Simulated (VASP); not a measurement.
# Be4Se (P-43m) in VASP: single point with PBE

Aim: the single point of Be4Se with PBE.

Everything below comes from runs of VASP 6.6.1. Logs are shortened: lines on timing, memory, paths and dates and some standing lists are left out, and cuts for length are marked.

## (1) The cell of the first run

Symmetry: P-43m, No. 215, cubic system. The conventional cell has a = 4.000 Å, b = 4.000 Å, c = 4.000 Å, α = 90.00°, β = 90.00°, γ = 90.00°. Within 3.0 Å of Be (site symmetry 3m) lie 1 Se at 2.14 Å and 9 Be at 2.16 to 2.91 Å. Se (site symmetry -43m) has 4 Be at 2.14 Å within 2.8 Å.

## (2) Single point, PBE

The input, INCAR:

```
PREC = Accurate
ENCUT = 600
EDIFF = 1E-6
ISMEAR = 0
SIGMA = 0.2
LREAL = F
LASPH = T
NELM = 120
ALGO = Normal
ISIF = 2
LWAVE = F
LCHARG = T
GGA = PE
LELF = T
LVHAR = T
NBANDS = 25
GGA_COMPAT = F
```

The input, KPOINTS:

```
regular mesh
0
Gamma
  6 6 4
```

The input, POSCAR:

```
Be4Se
1.0
   -3.9999277379      0.0000000000      0.0000000000
    0.0000000000      0.0000000000     -3.9999277379
    0.0000000000     -7.9998554759      0.0000000000
Be Se
8 2
Direct
    0.6913568002      0.6913568002      0.8456784001
    0.6913568002      0.6913568002      0.3456784001
    0.3086431998      0.6913568002      0.6543215999
    0.3086431998      0.6913568002      0.1543215999
    0.3086431998      0.3086431998      0.8456784001
    0.3086431998      0.3086431998      0.3456784001
    0.6913568002      0.3086431998      0.6543215999
    0.6913568002      0.3086431998      0.1543215999
    1.0000000000      1.0000000000      1.0000000000
    1.0000000000      1.0000000000      0.5000000000
```

Potentials or basis: VASP PAW PBE potentials, release 64 (Be, Se).

Launch:

```sh
$ cat potpaw_PBE.64/Be/POTCAR potpaw_PBE.64/Se/POTCAR > POTCAR
$ mpirun -np 1 vasp_std > vasp.out
```

OUTCAR:

```text
PREC = Accurate
   ENCUT = 600
   EDIFF = 1E-6
   ISMEAR = 0
   LREAL = F
   LASPH = T
   NELM = 120
   ISIF = 2
   GGA = PE

 ion  position               nearest neighbor table
   1  0.691  0.691  0.846-   9 2.14   5 2.16   7 2.16   3 2.16
   2  0.691  0.691  0.346-  10 2.14   6 2.16   8 2.16   4 2.16
   3  0.309  0.691  0.654-  10 2.14   7 2.16   1 2.16   5 2.16
   4  0.309  0.691  0.154-   9 2.14   8 2.16   2 2.16   6 2.16
   5  0.309  0.309  0.846-   9 2.14   1 2.16   7 2.16   3 2.16
   6  0.309  0.309  0.346-  10 2.14   2 2.16   8 2.16   4 2.16
   7  0.691  0.309  0.654-  10 2.14   3 2.16   5 2.16   1 2.16
   8  0.691  0.309  0.154-   9 2.14   4 2.16   6 2.16   2 2.16
   9  0.000  0.000  0.000-   1 2.14   4 2.14   5 2.14   8 2.14
  10  0.000  0.000  0.500-   2 2.14   3 2.14   6 2.14   7 2.14

  LATTYP: Found a simple tetragonal cell.
 ALAT       =     3.9999277379
 C/A-ratio  =     2.0000000000

  Lattice vectors:

 A1 = (  -3.9999277379,   0.0000000000,   0.0000000000)
 A2 = (   0.0000000000,   0.0000000000,  -3.9999277379)
 A3 = (   0.0000000000,  -7.9998554759,   0.0000000000)

Analysis of symmetry for initial positions (statically):
=====================================================================
 Subroutine PRICEL returns following result:

  LATTYP: Found a simple cubic cell.
 ALAT       =     3.9999277379

  Lattice vectors:

 A1 = (  -3.9999277379,   0.0000000000,   0.0000000000)
 A2 = (   0.0000000000,   0.0000000000,  -3.9999277379)
 A3 = (   0.0000000000,  -3.9999277380,   0.0000000000)

   2 primitive cells build up your supercell.

 Routine SETGRP: Setting up the symmetry group for a
 simple tetragonal supercell.

 Subroutine GETGRP returns: Found  8 space group operations
 (whereof  8 operations were pure point group operations)
 out of a pool of 16 trial point group operations.

The static configuration has the point symmetry D_2d.

Analysis of symmetry for dynamics (positions and initial velocities):
=====================================================================
 Subroutine PRICEL returns following result:

  LATTYP: Found a simple cubic cell.
 ALAT       =     3.9999277379

  Lattice vectors:

 A1 = (  -3.9999277379,   0.0000000000,   0.0000000000)
 A2 = (   0.0000000000,   0.0000000000,  -3.9999277379)
 A3 = (   0.0000000000,  -3.9999277380,   0.0000000000)

   2 primitive cells build up your supercell.

 Routine SETGRP: Setting up the symmetry group for a
 simple tetragonal supercell.

 Subroutine GETGRP returns: Found  8 space group operations
 (whereof  8 operations were pure point group operations)
 out of a pool of 16 trial point group operations.

The dynamic configuration has the point symmetry D_2d.

 Subroutine INISYM returns: Found  8 space group operations
 (whereof  8 operations are pure point group operations),
 and found     2 'primitive' translations

----------------------------------------------------------------------------------------

                                     Primitive cell

  volume of cell :      63.9965

  direct lattice vectors                    reciprocal lattice vectors
    -3.999927738  0.000000000  0.000000000    -0.250004516  0.000000000  0.000000000
     0.000000000  0.000000000 -3.999927738     0.000000000  0.000000000 -0.250004516
     0.000000000 -3.999927738  0.000000000     0.000000000 -0.250004516  0.000000000

  length of vectors
     3.999927738  3.999927738  3.999927738     0.250004516  0.250004516  0.250004516

  position of ions in fractional coordinates (direct lattice)
     0.691356800  0.691356800  0.691356800
     0.308643200  0.691356800  0.308643200
     0.308643200  0.308643200  0.691356800
     0.691356800  0.308643200  0.308643200
     0.000000000  0.000000000  0.000000000

  ion indices of the primitive-cell ions
   primitive index   ion index
                 1           1
                 2           3
                 3           5
                 4           7
                 5           9

----------------------------------------------------------------------------------------

 KPOINTS: regular mesh

Automatic generation of k-mesh.
 Grid dimensions read from file:
 generate k-points for:    6    6    4

 Generating k-lattice:

  Cartesian coordinates                     Fractional coordinates (reciprocal lattice)
    -0.041667419  0.000000000  0.000000000     0.166666667  0.000000000  0.000000000
     0.000000000  0.000000000 -0.041667419     0.000000000  0.166666667  0.000000000
     0.000000000 -0.031250565  0.000000000     0.000000000  0.000000000  0.250000000

  Length of vectors
     0.041667419  0.041667419  0.031250565

  Shift w.r.t. Gamma in fractional coordinates (k-lattice)
     0.000000000  0.000000000  0.000000000

 Subroutine IBZKPT returns following result:
 ===========================================

 Found     30 irreducible k-points:

 Following reciprocal coordinates:
            Coordinates               Weight
  0.000000  0.000000  0.000000      1.000000
  0.166667  0.000000  0.000000      4.000000
  0.333333  0.000000  0.000000      4.000000
  0.500000  0.000000  0.000000      2.000000
  0.166667  0.166667  0.000000      4.000000
  0.333333  0.166667  0.000000      8.000000
[... 16 lines left out ...]
  0.333333  0.000000  0.500000      4.000000
  0.500000  0.000000  0.500000      2.000000
 [... further k-points ...]
   k-points           NKPTS =     30   k-points in BZ     NKDIM =     30   number of bands    NBANDS=     25
   number of dos      NEDOS =    301   number of ions     NIONS =     10
   total plane-waves  NPLWV =  65536
   dimension x,y,z NGX =    32 NGY =   32 NGZ =   64
   dimension x,y,z NGXF=    64 NGYF=   64 NGZF=  128
   ions per type =               8   2
   NGX,Y,Z   is equivalent  to a cutoff of  13.30, 13.30, 13.30 a.u.
   NGXF,Y,Z  is equivalent  to a cutoff of  26.60, 26.60, 26.60 a.u.
 SYSTEM =  unknown system
   PREC   = accura    normal or accurate (medium, high low for compatibility)
   ISTART =      0    job   : 0-new  1-cont  2-samecut
   ICHARG =      2    charge: 1-file 2-atom 10-const
   ISPIN  =      1    spin polarized calculation?
   LNONCOLLINEAR =      F non collinear calculations
   LSORBIT =      F    spin-orbit coupling
   LASPH  =      T    aspherical Exc in radial PAW
   ENCUT  =  600.0 eV  44.10 Ry    6.64 a.u.   7.99  7.99 15.98*2*pi/ulx,y,z
   NELM   =    120;   NELMIN=  2; NELMDL= -5     # of ELM steps
   EDIFF  = 0.1E-05   stopping-criterion for ELM
   LREAL  =      F    real-space projection
   EDIFFG = 0.1E-04   stopping-criterion for IOM
   NSW    =      0    number of steps for IOM
   IBRION =     -1    ionic relax: 0-MD 1-quasi-New 2-CG
   NFREE  =      0    steps in history (QN), initial steepest desc. (CG)
   ISIF   =      2    stress and relaxation
   ISYM   =      2    0-nonsym 1-usesym 2-fastsym
   POTIM  = 0.5000    time-step for ionic-motion
   TEBEG  =    0.0;   TEEND  =   0.0 temperature during run
   PSTRESS=    0.0 pullay stress
   NELECT =      28.0000    total number of electrons
   NUPDOWN=      -1.0000    fix difference up-down
   EMIN   =  10.00;   EMAX   =-10.00  energy-range for DOS
   EFERMI =   0.00;   METHOD = LEGACY
   ISMEAR =     0;   SIGMA  =   0.20  broadening in eV -4-tet -1-fermi 0-gaus
   EFERMI_NEDOS =   21; number of points for ismear=-14 and -15
   IALGO  =     38    algorithm
   IMIX   =      4    mixing-type and parameters
     AMIX     =   0.40;   BMIX     =  1.00
     AMIX_MAG =   1.60;   BMIX_MAG =  1.00
  volume/ion in A,a.u.               =      12.80        86.37
  Fermi-wavevector in a.u.,A,eV,Ry     =   0.986428  1.864079 13.239014  0.973040
  Thomas-Fermi vector in A             =   2.117808
   LORBIT       =      0    0 simple, 1 ext, 2 COOP (PROOUT), +10 PAW based schemes
   GGA     = PE    functional components
   LHFCALC =     F    Hartree Fock is set to
   AEXX    =    0.0000 exact exchange contribution
   IVDW    =     0    specifies the selected vdW correction
   LEPSILON=     F    determine dielectric tensor
   LRPA    =     F    only Hartree local field effects (RPA)
 non-spin polarized calculation
 Gauss-broadening in eV      SIGMA  =   0.20
  energy-cutoff  :      600.00
  volume of cell :      127.99
 maximum number of plane-waves:      4336
 NGX is ok and might be reduce to    32

 number of electron      27.9999997 magnetization

 Free energy of the ion-electron system (eV)
  ---------------------------------------------------
  ext. energy  EPLUGINS =         0.00000000
  ---------------------------------------------------
  free energy    TOTEN  =       -33.21943247 eV

  energy without entropy =      -33.16440030  energy(sigma->0) =      -33.19191638

 E-fermi :   4.5568     XC(G=0):  -9.7528

 val. band max:        4.4985261079   @ k =   0.5000   0.0000   0.2500
 cond. band min:       4.5591171482   @ k =   0.1667   0.0000   0.5000
 fundamental gap:      0.0605910403
 Fermi energy:         4.5568164793

 k-point     1 :       0.0000    0.0000    0.0000
  band No.  band energies     occupation
      1     -10.0773      2.00000
      2      -9.7227      2.00000
      3      -3.1311      2.00000
      4      -1.4848      2.00000
      5       0.5646      2.00000
      6       0.5646      2.00000
[... 17 lines left out ...]
     24      10.5781      0.00000
     25      11.4050      0.00000

 k-point     2 :       0.1667    0.0000    0.0000
  band No.  band energies     occupation
      1      -9.9960      2.00000
      2      -9.6493      2.00000
      3      -2.9487      2.00000
      4      -1.8756      2.00000
      5      -0.2517      2.00000
      6       0.2982      2.00000
[... 17 lines left out ...]
     24      10.0521      0.00000
     25      10.8216      0.00000
[... 586 lines left out ...]
     24      10.0423      0.00000
     25      10.1274      0.00000

 k-point    24 :       0.5000    0.0000    0.5000
  band No.  band energies     occupation
      1      -9.5723      2.00000
      2      -9.5723      2.00000
      3      -2.7281      2.00000
      4      -2.7281      2.00000
      5      -0.9272      2.00000
      6      -0.9272      2.00000
[... 17 lines left out ...]
     24       9.6328      0.00000
     25      10.7475      0.00000

 [... further k-points ...]

------------------------ aborting loop because EDIFF is reached ----------------------------------------

  FORCE on cell =-STRESS in cart. coord.  units (eV):
  Direction    XX          YY          ZZ          XY          YZ          ZX
  --------------------------------------------------------------------------------------
  -------------------------------------------------------------------------------------
  Total       -0.0249363      0.3843236     -0.0249363      0.0000000      0.0000000      0.0000000
  in kB       -0.3121449      4.8108427     -0.3121449      0.0000000      0.0000000      0.0000000
  external PRESSURE =       1.3955176 kB  Pullay stress =       0.0000000 kB

 VOLUME and BASIS-vectors are now :
 -----------------------------------------------------------------------------
  energy-cutoff  :      600.00
  volume of cell :      127.99
      direct lattice vectors                 reciprocal lattice vectors
    -3.999927738  0.000000000  0.000000000    -0.250004516  0.000000000  0.000000000
     0.000000000  0.000000000 -3.999927738     0.000000000  0.000000000 -0.250004516
     0.000000000 -7.999855476  0.000000000     0.000000000 -0.125002258  0.000000000

 POSITION                                       TOTAL-FORCE (eV/Angst)
 -----------------------------------------------------------------------------------
     -2.76538     -6.76530     -2.76538         0.003718      0.016948      0.003718
     -2.76538     -2.76538     -2.76538         0.003718      0.016948      0.003718
     -1.23455     -5.23448     -2.76538        -0.003718     -0.016948      0.003718
     -1.23455     -1.23455     -2.76538        -0.003718     -0.016948      0.003718
     -1.23455     -6.76530     -1.23455        -0.003718      0.016948     -0.003718
     -1.23455     -2.76538     -1.23455        -0.003718      0.016948     -0.003718
     -2.76538     -5.23448     -1.23455         0.003718     -0.016948     -0.003718
     -2.76538     -1.23455     -1.23455         0.003718     -0.016948     -0.003718
      0.00000      0.00000      0.00000         0.000000      0.000000      0.000000
      0.00000     -3.99993      0.00000         0.000000      0.000000      0.000000
 -----------------------------------------------------------------------------------
    total drift:                                0.000000     -0.000000      0.000000

  FREE ENERGIE OF THE ION-ELECTRON SYSTEM (eV)
  ---------------------------------------------------
  free  energy   TOTEN  =       -33.2194324722 eV

  energy  without entropy=      -33.1644002973  energy(sigma->0) =      -33.19191638
```

Run time: 79 s. Hardware: 1 thread of Intel Xeon (Emerald Rapids), shared host; peak memory 0.3 GiB.

What came out:

- Free energy: -33.2194 eV
- Pressure: 0.1 GPa
- Largest force: 0.018 eV/Å
- Band gap on the k mesh: zero (bands 14 and 15 overlap by 1.86 eV)

Forces on the atoms (eV/Å):
```
Be   0.004  0.017  0.004
Be   0.004  0.017  0.004
Be  -0.004 -0.017  0.004
Be  -0.004 -0.017  0.004
Be  -0.004  0.017 -0.004
Be  -0.004  0.017 -0.004
Be   0.004 -0.017 -0.004
Be   0.004 -0.017 -0.004
Se   0.000  0.000  0.000
Se   0.000  0.000  0.000
```

The gap in the log of VASP goes by the Fermi energy; the results here count the filled bands.